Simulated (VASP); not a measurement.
# Zr6SiO16 (a cell with a defect) in VASP: further runs

Runs on Zr6SiO16 (a cell with a defect). Level: PBE. Tasks: single point.

Program: VASP 6.6.1. These are calculated values, not measurements. Logs are shortened: lines on timing, memory, paths and dates and some standing lists are left out, and cuts for length are marked.

## (1) The cell of the first run

The cell holds a defect, 23 atoms: a = 7.358 Å, b = 7.358 Å, c = 7.358 Å, α = 121.05°, β = 121.05°, γ = 88.20°.

## (2) Single point, PBE

Contents of INCAR:

```
PREC = Accurate ; ENCUT = 520
EDIFF = 1E-6 ; ISMEAR = -1
SIGMA = 0.01 ; LREAL = False
LASPH = True ; NELM = 120
ALGO = Normal ; ISIF = 2
LWAVE = False ; LCHARG = False
GGA = PE ; NELECT = 176.0
NBANDS = 103 ; GGA_COMPAT = False
```

Contents of KPOINTS:

```
regular mesh
0
Gamma
  1 1 1
```

Contents of POSCAR:

```
Zr6SiO16
1.0
   -3.6208091400      3.6208091400      5.2841687500
    3.6208091400     -3.6208091400      5.2841687500
    3.6208091400      3.6208091400     -5.2841687500
Zr Si O
6 1 16
Direct
    0.0290671184      0.0687802031      0.0587234764
   -0.0432048423      0.5054355094      0.4748966139
    0.4312285823     -0.1001421489      0.4684071804
    0.5027670132      0.5449767774      0.0122904849
   -0.0135868564      0.0252715851      0.4848885794
    0.4846001451      0.0203481133      0.0198013751
   -0.3027739014      0.2875752215     -0.3948850781
    0.4411473212      0.2124241358      0.3134288376
    0.5267781188      0.7200249796      0.8818291372
    0.9350581223      0.2159267350      0.7600194856
    0.8802020014      0.7008246924      0.3322395502
    0.2001408417      0.3725426381      0.6870541649
    0.1286631676      0.9333509839      0.2566528541
    0.6259465950      0.3462100884      0.1479634743
    0.7069387748      0.9344346102      0.7726007894
    0.2982570763     -0.0088349181      0.6835713798
    0.3597233080      0.5947982503      0.2047010686
    0.8402860033      0.1284121098      0.2584172388
    0.8271751060      0.5076310607      0.6701485514
    0.0952818155      0.3899520007      0.2790941088
    0.1353984082      0.8484575340      0.8371057084
    0.5940699020      0.2974377243      0.7547930295
    0.6120695599      0.9416574928      0.3317832986
```

Potentials or basis: VASP PAW PBE potentials, release 64 (Zr_sv, Si, O).

Command:

```sh
$ cat potpaw_PBE.64/Zr_sv/POTCAR potpaw_PBE.64/Si/POTCAR potpaw_PBE.64/O/POTCAR > POTCAR
$ mpirun -np 1 vasp_gam > vasp.out
```

OUTCAR:

```text
PREC = Accurate
   ENCUT = 520
   EDIFF = 1E-6
   ISMEAR = -1
   LREAL = False
   LASPH = True
   NELM = 120
   ISIF = 2
   GGA = PE
   NELECT = 176.0

 ion  position               nearest neighbor table
   1  0.029  0.069  0.059-  20 1.94  15 1.97  13 2.00  21 2.10  18 2.38   8 2.47  10 2.71   2 3.38
                             5 3.48   6 3.50   3 3.72   3 3.85   6 3.88
   2  0.957  0.505  0.475-  20 2.01  14 2.08  19 2.09  11 2.09  21 2.20  18 2.27  12 2.28   7 3.29
                             1 3.38   4 3.47   6 3.53   5 3.57   4 3.79   5 3.80   6 3.84
   3  0.431  0.900  0.468-  17 1.90  15 1.99  13 2.06  16 2.09  23 2.14  22 2.39   7 2.89   4 3.33
                             5 3.42   6 3.47   1 3.72   1 3.85
   4  0.503  0.545  0.012-  12 1.96   9 2.02  17 2.06  14 2.11  22 2.24  11 2.29  23 2.41   3 3.33
                             6 3.47   2 3.47   5 3.55   2 3.79   5 3.81   6 3.90
   5  0.986  0.025  0.485-  18 1.98  11 2.00  10 2.01  16 2.09  13 2.23  12 2.27  23 2.33   7 2.99
                             3 3.42   1 3.48   6 3.49   4 3.55   2 3.57   6 3.77   2 3.80   4 3.81
   6  0.485  0.020  0.020-   9 1.99  16 2.00   8 2.07  18 2.13  14 2.13  21 2.21  23 2.37  15 2.86
                             7 3.06   4 3.47   3 3.47   5 3.49   1 3.50   2 3.53   5 3.77   2 3.84
   7  0.697  0.288  0.605-  22 1.60  19 1.61   8 1.77  10 1.77  23 2.11   3 2.89   5 2.99   6 3.06
                             2 3.29
   8  0.441  0.212  0.313-   7 1.77   6 2.07   1 2.47
   9  0.527  0.720  0.882-   6 1.99   4 2.02
  10  0.935  0.216  0.760-   7 1.77   5 2.01   1 2.71
  11  0.880  0.701  0.332-   5 2.00   2 2.09   4 2.29
  12  0.200  0.373  0.687-   4 1.96   5 2.27   2 2.28
  13  0.129  0.933  0.257-   1 2.00   3 2.06   5 2.23
  14  0.626  0.346  0.148-   2 2.08   4 2.11   6 2.13
  15  0.707  0.934  0.773-   1 1.97   3 1.99   6 2.86
  16  0.298  0.991  0.684-   6 2.00   5 2.09   3 2.09
  17  0.360  0.595  0.205-   3 1.90   4 2.06
  18  0.840  0.128  0.258-   5 1.98   6 2.13   2 2.27   1 2.38
  19  0.827  0.508  0.670-   7 1.61   2 2.09
  20  0.095  0.390  0.279-   1 1.94   2 2.01
  21  0.135  0.848  0.837-   1 2.10   2 2.20   6 2.21
  22  0.594  0.297  0.755-   7 1.60   4 2.24   3 2.39
  23  0.612  0.942  0.332-   7 2.11   3 2.14   5 2.33   6 2.37   4 2.41

  LATTYP: Found a body centered tetragonal cell.
 ALAT       =     7.2416182800
 C/A-ratio  =     1.4593889227

  Lattice vectors:

 A1 = (  -3.6208091400,   3.6208091400,   5.2841687500)
 A2 = (   3.6208091400,  -3.6208091400,   5.2841687500)
 A3 = (   3.6208091400,   3.6208091400,  -5.2841687500)

Analysis of symmetry for initial positions (statically):
=====================================================================
 Subroutine PRICEL returns:
 Original cell was already a primitive cell.

 Routine SETGRP: Setting up the symmetry group for a
 body centered tetragonal supercell.

 Subroutine GETGRP returns: Found  1 space group operations
 (whereof  1 operations were pure point group operations)
 out of a pool of 16 trial point group operations.

The static configuration has the point symmetry C_1 .

Analysis of symmetry for dynamics (positions and initial velocities):
=====================================================================
 Subroutine PRICEL returns:
 Original cell was already a primitive cell.

 Routine SETGRP: Setting up the symmetry group for a
 body centered tetragonal supercell.

 Subroutine GETGRP returns: Found  1 space group operations
 (whereof  1 operations were pure point group operations)
 out of a pool of 16 trial point group operations.

The dynamic configuration has the point symmetry C_1 .

 Subroutine INISYM returns: Found  1 space group operations
 (whereof  1 operations are pure point group operations),
 and found     1 'primitive' translations

----------------------------------------------------------------------------------------

                                     Primitive cell

  volume of cell :     277.1073

  direct lattice vectors                    reciprocal lattice vectors
    -3.620809140  3.620809140  5.284168750     0.000000000  0.138090681  0.094622262
     3.620809140 -3.620809140  5.284168750     0.138090681  0.000000000  0.094622262
     3.620809140  3.620809140 -5.284168750     0.138090681  0.138090681  0.000000000

  length of vectors
     7.358189793  7.358189793  7.358189793     0.167398951  0.167398951  0.195289714

  position of ions in fractional coordinates (direct lattice)
     0.029067118  0.068780203  0.058723476
     0.956795158  0.505435509  0.474896614
     0.431228582  0.899857851  0.468407180
     0.502767013  0.544976777  0.012290485
     0.986413144  0.025271585  0.484888579
     0.484600145  0.020348113  0.019801375
[... 15 lines left out ...]
     0.594069902  0.297437724  0.754793029
     0.612069560  0.941657493  0.331783299

  ion indices of the primitive-cell ions
   primitive index   ion index
                 1           1
                 2           2
                 3           3
                 4           4
                 5           5
                 6           6
[... 15 lines left out ...]
                22          22
                23          23

----------------------------------------------------------------------------------------

 KPOINTS: regular mesh

Automatic generation of k-mesh.
 Grid dimensions read from file:
 generate k-points for:    1    1    1

 Generating k-lattice:

  Cartesian coordinates                     Fractional coordinates (reciprocal lattice)
     0.000000000  0.138090681  0.094622262     1.000000000  0.000000000  0.000000000
     0.138090681  0.000000000  0.094622262     0.000000000  1.000000000  0.000000000
     0.138090681  0.138090681  0.000000000     0.000000000  0.000000000  1.000000000

  Length of vectors
     0.167398951  0.167398951  0.195289714

  Shift w.r.t. Gamma in fractional coordinates (k-lattice)
     0.000000000  0.000000000  0.000000000

 Subroutine IBZKPT returns following result:
 ===========================================

 Found      1 irreducible k-points:

 Following reciprocal coordinates:
            Coordinates               Weight
  0.000000  0.000000  0.000000      1.000000
   k-points           NKPTS =      1   k-points in BZ     NKDIM =      1   number of bands    NBANDS=    103
   number of dos      NEDOS =    301   number of ions     NIONS =     23
   total plane-waves  NPLWV = 175616
   dimension x,y,z NGX =    56 NGY =   56 NGZ =   56
   dimension x,y,z NGXF=   112 NGYF=  112 NGZF=  112
   ions per type =               6   1  16
   NGX,Y,Z   is equivalent  to a cutoff of  12.65, 12.65, 12.65 a.u.
   NGXF,Y,Z  is equivalent  to a cutoff of  25.30, 25.30, 25.30 a.u.
 SYSTEM =  unknown system
   PREC   = accura    normal or accurate (medium, high low for compatibility)
   ISTART =      0    job   : 0-new  1-cont  2-samecut
   ICHARG =      2    charge: 1-file 2-atom 10-const
   ISPIN  =      1    spin polarized calculation?
   LNONCOLLINEAR =      F non collinear calculations
   LSORBIT =      F    spin-orbit coupling
   LASPH  =      T    aspherical Exc in radial PAW
   ENCUT  =  520.0 eV  38.22 Ry    6.18 a.u.  13.68 13.68 13.68*2*pi/ulx,y,z
   NELM   =    120;   NELMIN=  2; NELMDL= -5     # of ELM steps
   EDIFF  = 0.1E-05   stopping-criterion for ELM
   LREAL  =      F    real-space projection
   EDIFFG = 0.1E-04   stopping-criterion for IOM
   NSW    =      0    number of steps for IOM
   IBRION =     -1    ionic relax: 0-MD 1-quasi-New 2-CG
   NFREE  =      0    steps in history (QN), initial steepest desc. (CG)
   ISIF   =      2    stress and relaxation
   ISYM   =      2    0-nonsym 1-usesym 2-fastsym
   POTIM  = 0.5000    time-step for ionic-motion
   TEBEG  =    0.0;   TEEND  =   0.0 temperature during run
   PSTRESS=    0.0 pullay stress
   NELECT =     176.0000    total number of electrons
   NUPDOWN=      -1.0000    fix difference up-down
   EMIN   =  10.00;   EMAX   =-10.00  energy-range for DOS
   EFERMI =   0.00;   METHOD = LEGACY
   ISMEAR =    -1;   SIGMA  =   0.01  broadening in eV -4-tet -1-fermi 0-gaus
   EFERMI_NEDOS =   21; number of points for ismear=-14 and -15
   IALGO  =     38    algorithm
   IMIX   =      4    mixing-type and parameters
     AMIX     =   0.40;   BMIX     =  1.00
     AMIX_MAG =   1.60;   BMIX_MAG =  1.00
  volume/ion in A,a.u.               =      12.05        81.30
  Fermi-wavevector in a.u.,A,eV,Ry     =   1.407223  2.659267 26.943317  1.980278
  Thomas-Fermi vector in A             =   2.529504
   LORBIT       =      0    0 simple, 1 ext, 2 COOP (PROOUT), +10 PAW based schemes
   GGA     = PE    functional components
   LHFCALC =     F    Hartree Fock is set to
   AEXX    =    0.0000 exact exchange contribution
   IVDW    =     0    specifies the selected vdW correction
   LEPSILON=     F    determine dielectric tensor
   LRPA    =     F    only Hartree local field effects (RPA)
 non-spin polarized calculation
  energy-cutoff  :      520.00
  volume of cell :      277.11
 maximum number of plane-waves:      3740
 NGX is ok and might be reduce to    54
   NGX = 27   NGY = 27   NGZ = 27

 number of electron     176.0000005 magnetization

 Free energy of the ion-electron system (eV)
  ---------------------------------------------------
  ext. energy  EPLUGINS =         0.00000000
  ---------------------------------------------------
  free energy    TOTEN  =      -177.91517318 eV

  energy without entropy =     -177.91517318  energy(sigma->0) =     -177.91517318

 E-fermi :   5.0925     XC(G=0): -10.9518

 val. band max:        4.8096034019   @ k =   0.0000   0.0000   0.0000
 cond. band min:       8.5209764248   @ k =   0.0000   0.0000   0.0000
 fundamental gap:      3.7113730229
 Fermi energy:         5.0925227297

 k-point     1 :       0.0000    0.0000    0.0000
  band No.  band energies     occupation
      1     -42.9699      2.00000
      2     -42.9484      2.00000
      3     -42.9337      2.00000
      4     -42.9148      2.00000
      5     -42.7562      2.00000
      6     -42.7398      2.00000
[... 92 lines left out ...]
     99      10.1099      0.00000
    100      10.2941      0.00000
 [bands above 100 left out]

------------------------ aborting loop because EDIFF is reached ----------------------------------------

  FORCE on cell =-STRESS in cart. coord.  units (eV):
  Direction    XX          YY          ZZ          XY          YZ          ZX
  --------------------------------------------------------------------------------------
  -------------------------------------------------------------------------------------
  Total       54.7751033     58.7211350     63.0136349      1.9013222     -2.3180468     -3.0989580
  in kB      316.6983874    339.5135318    364.3318839     10.9930540    -13.4024698    -17.9175384
  external PRESSURE =     340.1812677 kB  Pullay stress =       0.0000000 kB

 VOLUME and BASIS-vectors are now :
 -----------------------------------------------------------------------------
  energy-cutoff  :      520.00
  volume of cell :      277.11
      direct lattice vectors                 reciprocal lattice vectors
    -3.620809140  3.620809140  5.284168750     0.000000000  0.138090681  0.094622262
     3.620809140 -3.620809140  5.284168750     0.138090681  0.000000000  0.094622262
     3.620809140  3.620809140 -5.284168750     0.138090681  0.138090681  0.000000000

 POSITION                                       TOTAL-FORCE (eV/Angst)
 -----------------------------------------------------------------------------------
      0.35642      0.06883      0.20674        -0.052006      0.028197      0.021969
      0.08522      3.35380      5.21724         0.040107      0.018686      0.013282
      3.39283     -0.00080      4.55854         0.076331      0.007662      0.011954
      0.19734     -0.10833      5.47151        -0.035647      0.046774     -0.001799
     -1.72442      5.23580      2.78368        -0.012697      0.036319      0.008857
     -1.60927      1.75266      2.56360         0.025615     -0.023883      0.012601
[... 15 lines left out ...]
      1.65891      3.80701      0.72242         0.056082      0.005493     -0.059138
      2.39470      0.00795      6.45696         0.027490     -0.004602      0.025933
 -----------------------------------------------------------------------------------
    total drift:                                0.000044      0.000037     -0.000006

  FREE ENERGIE OF THE ION-ELECTRON SYSTEM (eV)
  ---------------------------------------------------
  free  energy   TOTEN  =      -177.9151731801 eV

  energy  without entropy=     -177.9151731801  energy(sigma->0) =     -177.91517318
```

Wall time 3.1 min (1 thread of Intel Xeon (Emerald Rapids), shared host); peak memory 0.4 GiB.

Results:

- Free energy: -177.9152 eV
- Largest force: 0.083 eV/Å

Forces in eV/Å, atoms in the order of the input:
```
Zr  -0.052  0.028  0.022
Zr   0.040  0.019  0.013
Zr   0.076  0.008  0.012
Zr  -0.036  0.047 -0.002
Zr  -0.013  0.036  0.009
Zr   0.026 -0.024  0.013
Si  -0.057 -0.011 -0.046
O    0.018 -0.030 -0.013
O   -0.037  0.009  0.013
O    0.026  0.036 -0.014
O   -0.013 -0.007 -0.017
O   -0.015 -0.043 -0.021
O    0.001  0.003 -0.019
O   -0.011 -0.002 -0.008
O   -0.003 -0.022 -0.023
O    0.001 -0.012  0.004
O   -0.073 -0.006 -0.038
O   -0.009 -0.030  0.022
O    0.023 -0.004  0.066
O    0.043 -0.001  0.055
O   -0.019  0.004  0.004
O    0.056  0.005 -0.059
O    0.027 -0.005  0.026
```

Caveat: the k points lie up to 1.05 Å⁻¹ apart, too coarse for converged energies, forces and pressures; the cell carries a net charge on a neutralising background, which shifts energy and pressure; the cell is charged against a uniform background, so pressure and absolute levels hang on convention.

## (3) Single point, PBE

Contents of INCAR:

```
PREC = Accurate
ENCUT = 520
EDIFF = 1E-6
ISMEAR = -1
SIGMA = 0.01
LREAL = F
LASPH = T
NELM = 120
ALGO = Normal
ISIF = 2
LWAVE = F
LCHARG = F
GGA = PE
NBANDS = 103
NELECT = 176.0
GGA_COMPAT = F
```

KPOINTS is that of step 2.

Contents of POSCAR:

```
Zr6SiO16
1.0
   -3.6208091400      3.6208091400      5.2841687500
    3.6208091400     -3.6208091400      5.2841687500
    3.6208091400      3.6208091400     -5.2841687500
Zr Si O
6 1 16
Direct
    0.0480814252      0.0731045613      0.0816403153
   -0.0541263092      0.5125836224      0.4697572930
    0.4714674373     -0.0906095520      0.4780606856
    0.4893266142      0.5381285513      0.0070201160
    0.0160351333      0.0263960771      0.5023349560
    0.4984046150     -0.0043803785      0.0037051111
   -0.3308833126      0.3362298676     -0.3921409401
    0.4410054496      0.2203636071      0.3116516106
    0.5217059376      0.6950731259      0.8419829331
    0.8142877825      0.1567036880      0.6250874908
    0.8521991812      0.7112378711      0.3202237277
    0.1751847022      0.3859926931      0.7025483536
    0.1447336218      0.9371995843      0.2730652077
    0.6322478133      0.3432978964      0.1510428965
    0.7257333606      0.9543351642      0.8000080612
    0.3195056490     -0.0134620533      0.6769272848
    0.3908718144      0.5901594521      0.2541670838
    0.8466516916      0.1144512642      0.2617450861
    0.8338384647      0.5447151059      0.6945294278
    0.0845490442      0.3939421817      0.2761765289
    0.1132949775      0.8868531497      0.8091455215
    0.5833726619      0.3219221233      0.7628404020
    0.4691018671      0.8532740082      0.1756416799
```

Potentials or basis: VASP PAW PBE potentials, release 64 (Zr_sv, Si, O).

Command:

```sh
$ cat potpaw_PBE.64/Zr_sv/POTCAR potpaw_PBE.64/Si/POTCAR potpaw_PBE.64/O/POTCAR > POTCAR
$ mpirun -np 1 vasp_gam > vasp.out
```

Wall time 78 s (1 thread of Intel Xeon 8481C, shared host); peak memory 0.41 GiB.

The run converged. Its results:

- Free energy: -178.3694 eV
- Largest force: 0.107 eV/Å

Forces in eV/Å, atoms in the order of the input:
```
Zr  -0.033  0.027  0.029
Zr   0.059  0.047  0.020
Zr   0.074 -0.010  0.041
Zr  -0.040  0.032 -0.011
Zr   0.028  0.039  0.012
Zr   0.046 -0.010  0.019
Si   0.012 -0.009  0.007
O   -0.006 -0.045 -0.001
O   -0.095  0.021 -0.010
O   -0.028 -0.033 -0.020
O   -0.013 -0.007 -0.037
O    0.001 -0.043 -0.035
O   -0.002  0.054 -0.025
O   -0.015 -0.020 -0.023
O    0.012  0.013 -0.016
O   -0.018  0.011  0.020
O   -0.064  0.046 -0.073
O   -0.001 -0.016  0.018
O    0.037  0.007  0.059
O    0.022 -0.007  0.047
O   -0.014 -0.029  0.037
O    0.057  0.001 -0.049
O   -0.018 -0.069 -0.011
```

Levels at points of the mesh, in eV from the Fermi level:
| k point | band 84 | band 85 | band 86 | band 87 | band 88 | band 89 | band 90 | band 91 | band 92 | band 93 |
| --- | --- | --- | --- | --- | --- | --- | --- | --- | --- | --- |
| (0.00, 0.00, 0.00) | -0.98 | -0.90 | -0.66 | -0.48 | -0.34 | 3.22 | 3.45 | 3.90 | 4.00 | 4.12 |

Caveat: the k points lie up to 1.05 Å⁻¹ apart, too coarse for converged energies, forces and pressures; the cell carries a net charge on a neutralising background, which shifts energy and pressure; the cell is charged against a uniform background, so pressure and absolute levels hang on convention.
